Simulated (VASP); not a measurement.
# KF (R-3m) in VASP: G0W0 quasiparticle levels with PBE

Aim: the G0W0 quasiparticle levels of KF with PBE.

Everything below comes from runs of VASP 6.6.1. Logs are shortened: lines on timing, memory, paths and dates and some standing lists are left out, and cuts for length are marked.

## 1. The cell of the first run

The structure is trigonal, space group R-3m (No. 166). Conventional cell: a = 3.685 Å, b = 3.685 Å, c = 9.400 Å, α = 90.00°, β = 90.00°, γ = 120.00°. Within 3.5 Å of K (site symmetry -3m) lie 6 F at 2.64 Å. Within 3.5 Å of F (site symmetry -3m) lie 6 K at 2.64 Å.

## 2. G0W0 quasiparticle levels, PBE

Input file POSCAR:

```
KF
1.0
    0.0718561426      2.6776374869      2.6776374869
    2.6776374869      0.0718561426      2.6776374869
    2.6776374869      2.6776374869      0.0718561426
K F
1 1
Direct
    0.0000000000      0.0000000000      0.0000000000
    0.5000000000      0.5000000000      0.5000000000
```

Input file INCAR.step1:

```
SYSTEM = KF
PREC = Accurate
ENCUT = 500
EDIFF = 1E-8
ISMEAR = 0
SIGMA = 0.01
LREAL = .FALSE.
LASPH = .TRUE.
NELM = 100
ALGO = Normal
LWAVE = .TRUE.
LCHARG = .FALSE.
GGA = PE
```

Input file INCAR.step2:

```
SYSTEM = KF
PREC = Accurate
ENCUT = 500
EDIFF = 1E-8
ISMEAR = 0
SIGMA = 0.01
LREAL = .FALSE.
LASPH = .TRUE.
NELM = 1
ALGO = Exact
LWAVE = .TRUE.
LCHARG = .FALSE.
GGA = PE
NBANDS = 161
LOPTICS = .TRUE.
ISTART = 1
```

Input file INCAR.step3:

```
SYSTEM = KF
PREC = Accurate
ENCUT = 500
EDIFF = 1E-8
ISMEAR = 0
SIGMA = 0.01
LREAL = .FALSE.
LASPH = .TRUE.
ALGO = EVGW0
LWAVE = .FALSE.
LCHARG = .FALSE.
GGA = PE
NELMGW = 1
NBANDS = 161
ENCUTGW = 150.0
NOMEGA = 96
PRECFOCK = Fast
ISTART = 1
NBANDSGW = 16
OMEGAMAX = 20
```

Input file KPOINTS:

```
Automatic mesh
0
G
  4 4 4
  0 0 0
```

Potentials or basis: VASP PAW PBE potentials, release 64 (K_sv_GW, F_GW).

Started as:

```
$ cat potpaw_PBE.64/K_sv_GW/POTCAR potpaw_PBE.64/F_GW/POTCAR > POTCAR
$ cp INCAR.step1 INCAR
$ mpirun -np 1 vasp_std > vasp.out
$ cp INCAR.step2 INCAR
$ mpirun -np 1 vasp_std > vasp.out
$ cp INCAR.step3 INCAR
$ mpirun -np 1 vasp_std > vasp.out
```

OUTCAR:

```text
SYSTEM = KF
   PREC = Accurate
   ENCUT = 500
   EDIFF = 1E-8
   ISMEAR = 0
   LREAL = .FALSE.
   LASPH = .TRUE.
   GGA = PE
   NELMGW = 1
   ENCUTGW = 150.0
   PRECFOCK = Fast
   ISTART = 1

 ion  position               nearest neighbor table
   1  0.000  0.000  0.000-   2 2.64   2 2.64   2 2.64   2 2.64   2 2.64   2 2.64
   2  0.500  0.500  0.500-   1 2.64   1 2.64   1 2.64   1 2.64   1 2.64   1 2.64

  LATTYP: Found a trigonal (rhomboedric) cell.
 ALAT       =     3.7874329470
 COS(alpha) =     0.5266460174

  Lattice vectors:

 A1 = (   0.0718561426,   2.6776374869,   2.6776374869)
 A2 = (   2.6776374869,   0.0718561426,   2.6776374869)
 A3 = (   2.6776374869,   2.6776374869,   0.0718561426)

Analysis of symmetry for initial positions (statically):
=====================================================================
 Subroutine PRICEL returns:
 Original cell was already a primitive cell.

 Routine SETGRP: Setting up the symmetry group for a
 trigonal (rhombohedral) supercell.

 Subroutine GETGRP returns: Found 12 space group operations
 (whereof 12 operations were pure point group operations)
 out of a pool of 12 trial point group operations.

The static configuration has the point symmetry D_3d.

Analysis of symmetry for dynamics (positions and initial velocities):
=====================================================================
 Subroutine PRICEL returns:
 Original cell was already a primitive cell.

 Routine SETGRP: Setting up the symmetry group for a
 trigonal (rhombohedral) supercell.

 Subroutine GETGRP returns: Found 12 space group operations
 (whereof 12 operations were pure point group operations)
 out of a pool of 12 trial point group operations.

The dynamic configuration has the point symmetry D_3d.

 Subroutine INISYM returns: Found 12 space group operations
 (whereof 12 operations are pure point group operations),
 and found     1 'primitive' translations

----------------------------------------------------------------------------------------

                                     Primitive cell

  volume of cell :      36.8507

  direct lattice vectors                    reciprocal lattice vectors
     0.071856143  2.677637487  2.677637487    -0.194421564  0.189340489  0.189340489
     2.677637487  0.071856143  2.677637487     0.189340489 -0.194421564  0.189340489
     2.677637487  2.677637487  0.071856143     0.189340489  0.189340489 -0.194421564

  length of vectors
     3.787432947  3.787432947  3.787432947     0.330906915  0.330906915  0.330906915

  position of ions in fractional coordinates (direct lattice)
     0.000000000  0.000000000  0.000000000
     0.500000000  0.500000000  0.500000000

  ion indices of the primitive-cell ions
   primitive index   ion index
                 1           1
                 2           2

----------------------------------------------------------------------------------------

 KPOINTS: Automatic mesh

Automatic generation of k-mesh.
 Grid dimensions read from file:
 generate k-points for:    4    4    4

 Generating k-lattice:

  Cartesian coordinates                     Fractional coordinates (reciprocal lattice)
    -0.048605391  0.047335122  0.047335122     0.250000000 -0.000000000 -0.000000000
     0.047335122 -0.048605391  0.047335122    -0.000000000  0.250000000 -0.000000000
     0.047335122  0.047335122 -0.048605391    -0.000000000 -0.000000000  0.250000000

  Length of vectors
     0.082726729  0.082726729  0.082726729

  Shift w.r.t. Gamma in fractional coordinates (k-lattice)
     0.000000000  0.000000000  0.000000000

 Subroutine IBZKPT returns following result:
 ===========================================

 Found     13 irreducible k-points:

 Following reciprocal coordinates:
            Coordinates               Weight
  0.000000  0.000000  0.000000      1.000000
  0.250000 -0.000000 -0.000000      6.000000
  0.500000 -0.000000 -0.000000      3.000000
  0.250000  0.250000 -0.000000      6.000000
  0.500000  0.250000 -0.000000     12.000000
 -0.250000  0.250000  0.000000      6.000000
  0.500000  0.500000 -0.000000      3.000000
  0.250000  0.250000  0.250000      2.000000
  0.500000  0.250000  0.250000      6.000000
 -0.250000  0.250000  0.250000      6.000000
  0.500000  0.500000  0.250000      6.000000
 -0.250000  0.500000  0.250000      6.000000
  0.500000  0.500000  0.500000      1.000000
   k-points           NKPTS =     13   k-points in BZ     NKDIM =     64   number of bands    NBANDS=    161
   number of dos      NEDOS =    301   number of ions     NIONS =      2
   total plane-waves  NPLWV =  21952
   dimension x,y,z NGX =    28 NGY =   28 NGZ =   28
   dimension x,y,z NGXF=    56 NGYF=   56 NGZF=   56
   ions per type =               1   1
   NGX,Y,Z   is equivalent  to a cutoff of  12.29, 12.29, 12.29 a.u.
   NGXF,Y,Z  is equivalent  to a cutoff of  24.58, 24.58, 24.58 a.u.
 SYSTEM =  KF
   PREC   = accura    normal or accurate (medium, high low for compatibility)
   ISTART =      1    job   : 0-new  1-cont  2-samecut
   ICHARG =      0    charge: 1-file 2-atom 10-const
   ISPIN  =      1    spin polarized calculation?
   LNONCOLLINEAR =      F non collinear calculations
   LSORBIT =      F    spin-orbit coupling
   LASPH  =      T    aspherical Exc in radial PAW
   ENCUT  =  500.0 eV  36.75 Ry    6.06 a.u.   6.91  6.91  6.91*2*pi/ulx,y,z
   NELM   =     60;   NELMIN=  2; NELMDL=  0     # of ELM steps
   EDIFF  = 0.1E-07   stopping-criterion for ELM
   LREAL  =      F    real-space projection
   EDIFFG = 0.1E-06   stopping-criterion for IOM
   NSW    =      0    number of steps for IOM
   IBRION =     -1    ionic relax: 0-MD 1-quasi-New 2-CG
   NFREE  =      0    steps in history (QN), initial steepest desc. (CG)
   ISIF   =      0    stress and relaxation
   ISYM   =      3    0-nonsym 1-usesym 2-fastsym
   POTIM  = 0.5000    time-step for ionic-motion
   TEBEG  =    0.0;   TEEND  =   0.0 temperature during run
   PSTRESS=    0.0 pullay stress
   NELECT =      16.0000    total number of electrons
   NUPDOWN=      -1.0000    fix difference up-down
   EMIN   =  10.00;   EMAX   =-10.00  energy-range for DOS
   EFERMI =   0.00;   METHOD = LEGACY
   ISMEAR =     0;   SIGMA  =   0.01  broadening in eV -4-tet -1-fermi 0-gaus
   EFERMI_NEDOS =   21; number of points for ismear=-14 and -15
   IALGO  =     38    algorithm
   IMIX   =      4    mixing-type and parameters
     AMIX     =   0.40;   BMIX     =  1.00
     AMIX_MAG =   1.60;   BMIX_MAG =  1.00
  volume/ion in A,a.u.               =      18.43       124.34
  Fermi-wavevector in a.u.,A,eV,Ry     =   1.239651  2.342601 20.908541  1.536734
  Thomas-Fermi vector in A             =   2.374125
   LORBIT       =      0    0 simple, 1 ext, 2 COOP (PROOUT), +10 PAW based schemes
   GGA     = PE    functional components
   LHFCALC =     T    Hartree Fock is set to
   PRECFOCK=fast      Normal, Fast or Accurate (Low or Medium for compatibility)
   ENCUT4O =  -1.0   cutoff for four orbital integrals eV
   NKREDX  =     1    reduce k-point grid by
   NKREDY  =     1    reduce k-point grid by
   NKREDZ  =     1    reduce k-point grid by
   AEXX    =    1.0000 exact exchange contribution
   HFSCREEN=    0.0000 screening length (either q_TF or 0.3 A-1)
   HFSCREENC=   0.0000 screening length for correlation (either q_TF or 0.3 A-1)
   ENCUTFOCK=  -1.0 apply spherical cutoff to Coloumb kernel
   IVDW    =     0    specifies the selected vdW correction
   LEPSILON=     F    determine dielectric tensor
   LRPA    =     F    only Hartree local field effects (RPA)
   LRPAFORCE           =     F    calculate RPA forces
   ENCUTGW             = 150.0    cutoff for response function in eV
   ENCUTGWSOFT         = 120.0    soft cutoff for Coulomb kernel in GW response function in eV
   ENCUTLF             =  -1.0    cutoff for local field effects
   NELMGW              =     1    number of iterations in solving QP/BSE equation
   NELMHF              =     1    number of iterations in the inner HF iteration
   NKREDLFX            =     1    NKREDLFY  =   1   NKREDLFZ  =   1
 non-spin polarized calculation
 Gauss-broadening in eV      SIGMA  =   0.01
  energy-cutoff  :      500.00
  volume of cell :       36.85
 maximum number of plane-waves:       952
  NGX = 16; NGY = 16; NGZ = 16
   NGX = 13   NGY = 13   NGZ = 13
 maximum number of plane-waves:       169

 QP shifts <psi_nk| G(iteration)W_0 |psi_nk>: iteration 1
 for sc-GW calculations column KS-energies equals QP-energies in previous step
 and V_xc(KS)=  KS-energies - (<T + V_ion + V_H > + <T+V_H+V_ion>^1  + <V_x>^1)

 k-point   1 :       0.0000    0.0000    0.0000
  band No.  KS-energies  QP-energies   sigma(KS)   V_xc(KS)     V^pw_x(r,r')   Z            occupation Imag(sigma)

      1     -26.2943     -28.4143     -21.7382     -18.4140     -30.7052       0.6378       2.0000       0.4520
      2     -18.9250     -22.3511     -28.0797     -23.0067     -37.0251       0.6754       2.0000       0.5607
      3      -9.5313     -13.0704     -22.2140     -18.0341     -24.9265       0.8467       2.0000       0.0489
      4      -9.5083     -13.0275     -22.2613     -18.0893     -24.9520       0.8435       2.0000       0.0446
      5      -9.5083     -13.0275     -22.2613     -18.0893     -24.9520       0.8435       2.0000       0.0446
      6      -0.2841      -2.6987     -24.8244     -21.7634     -29.5161       0.7888       2.0000       0.0542
[... 8 lines left out ...]
     15      16.8489      17.2090      -4.2539      -4.6814      -0.7182       0.8424       0.0000      -0.1702
     16      24.0228      26.3422      -9.0952     -11.6908      -4.8938       0.8936       0.0000      -0.4693

 k-point   2 :       0.2500   -0.0000   -0.0000
  band No.  KS-energies  QP-energies   sigma(KS)   V_xc(KS)     V^pw_x(r,r')   Z            occupation Imag(sigma)

      1     -26.2368     -28.3592     -21.8008     -18.4730     -30.7379       0.6378       2.0000       0.4377
      2     -18.9750     -22.5175     -27.9954     -22.9242     -36.9500       0.6986       2.0000       0.5765
      3      -9.6738     -13.2028     -22.1016     -17.9024     -24.7981       0.8404       2.0000       0.0435
      4      -9.5412     -13.0906     -22.1936     -18.0087     -24.8835       0.8481       2.0000       0.0462
      5      -9.5369     -13.0679     -22.2214     -18.0414     -24.8962       0.8447       2.0000       0.0428
      6      -0.7108      -3.2043     -23.6127     -20.4226     -28.1250       0.7816       2.0000       0.0557
[... 8 lines left out ...]
     15      18.5392      20.7814      -7.4348     -10.0140      -3.6093       0.8693       0.0000      -0.2218
     16      20.9845      22.8236      -7.4699      -9.5893      -3.5583       0.8677       0.0000      -0.2740

 k-point   3 :       0.5000   -0.0000   -0.0000
  band No.  KS-energies  QP-energies   sigma(KS)   V_xc(KS)     V^pw_x(r,r')   Z            occupation Imag(sigma)

      1     -26.1782     -28.2983     -21.8655     -18.5344     -30.7720       0.6364       2.0000       0.4231
      2     -19.0265     -22.6280     -27.9101     -22.8382     -36.8716       0.7101       2.0000       0.5953
      3      -9.8344     -13.3762     -21.9590     -17.7311     -24.6648       0.8377       2.0000       0.0409
      4      -9.5650     -13.1105     -22.1830     -17.9952     -24.8423       0.8466       2.0000       0.0405
      5      -9.5520     -13.1102     -22.1718     -17.9816     -24.8404       0.8492       2.0000       0.0435
      6      -1.0873      -3.6547     -22.8103     -19.5227     -27.2291       0.7809       2.0000       0.0582
[... 174 lines left out ...]
      1     -26.1549     -28.2771     -21.8878     -18.5639     -30.7954       0.6385       2.0000       0.4261
      2     -18.9786     -22.5316     -28.0391     -22.9612     -37.0138       0.6997       2.0000       0.5830
      3      -9.9776     -13.5141     -21.6687     -17.4215     -24.4494       0.8327       2.0000       0.0718
      4      -9.9177     -13.4535     -21.7110     -17.4727     -24.4964       0.8342       2.0000       0.0715
      5      -9.6085     -13.1541     -22.1650     -17.9692     -24.8433       0.8450       2.0000       0.0428
      6      -0.6874      -3.1657     -24.0119     -20.8326     -28.6372       0.7795       2.0000       0.0575
[... 8 lines left out ...]
     15      16.0191      18.5306      -9.0514     -12.0477      -5.3617       0.8382       0.0000      -0.0808
     16      16.1003      18.6359      -9.1179     -12.1160      -5.4407       0.8457       0.0000      -0.0854

 k-point  13 :       0.5000    0.5000    0.5000
  band No.  KS-energies  QP-energies   sigma(KS)   V_xc(KS)     V^pw_x(r,r')   Z            occupation Imag(sigma)

      1     -26.1942     -28.3101     -21.8466     -18.5170     -30.7585       0.6355       2.0000       0.4238
      2     -19.0428     -22.6472     -27.8814     -22.8091     -36.8415       0.7106       2.0000       0.6002
      3      -9.7614     -13.2847     -22.0143     -17.7979     -24.7298       0.8356       2.0000       0.0420
      4      -9.5361     -13.0778     -22.2124     -18.0297     -24.8695       0.8468       2.0000       0.0394
      5      -9.5361     -13.0778     -22.2124     -18.0297     -24.8695       0.8468       2.0000       0.0394
      6      -1.0845      -3.6394     -22.8180     -19.5573     -27.2230       0.7835       2.0000       0.0587
[... 8 lines left out ...]
     15      15.8635      18.8546      -9.7153     -13.3257      -5.9407       0.8284       0.0000      -0.0746
     16      18.6846      19.9483      -6.1497      -7.6145      -2.4760       0.8628       0.0000      -0.1411
```

Wall time 1.8 min (1 thread of Intel Xeon 6975P-C (Granite Rapids), shared host); peak memory 0.41 GiB.

What came out:

```yaml
Quasiparticle_gap: 9.81 eV
Least_direct_quasiparticle_gap: 9.81 eV
Band_gap_of_the_starting_levels_on_the_mesh: 6.35 eV
Least_direct_gap_of_the_starting_levels_on_the_mesh: 6.35 eV
```

Caveat: the k points lie up to 0.52 Å⁻¹ apart; bands, screening cutoff and mesh are small and nothing is extrapolated, so the quasiparticle values aren't converged.
